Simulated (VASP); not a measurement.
Here is a VASP 6.6.1 calculation.

File INCAR:

```
PREC = Accurate
ENCUT = 520
EDIFF = 1E-6
ISMEAR = 0
SIGMA = 0.1
LREAL = F
LASPH = T
NELM = 80
ALGO = Normal
ISIF = 2
LWAVE = F
LCHARG = F
GGA = PE
NBANDS = 32
```

KPOINTS

```
Automatic mesh
0
Gamma
  4 4 4
```

Contents of POSCAR:

```
Bi3B
1.0
    4.8108066242      0.0000000000      0.0000000000
    0.0000000000      4.8108066242      0.0000000000
    0.0000000000      0.0000000000      4.8108066242
B Bi
1 3
Direct
    0.0000000000      0.0000000000      0.0000000000
    0.0000000000      0.5000000000      0.5000000000
    0.5000000000      0.0000000000      0.5000000000
    0.5000000000      0.5000000000      0.0000000000
```

Potentials or basis: VASP PAW PBE potentials, release 64 (B, Bi_d).

The run is started by

```sh
$ cat potpaw_PBE.64/B/POTCAR potpaw_PBE.64/Bi_d/POTCAR > POTCAR
$ mpirun -np 1 vasp_std > vasp.out
```

Task: Estimate the pressure.

Result: -0.4 GPa.

Task: Predict the band gap on the k mesh.

Result: Zero (bands 24 and 25 overlap by 3.51 eV).

Caveat: spin-orbit coupling is left out, which moves the levels of the heavy elements.

Run time: the PBE single point behind this (4 atoms in its input) took 18 s (wall time) on one MPI rank of AMD EPYC 9R45 (Zen 5). The host was shared, so the time is rough.
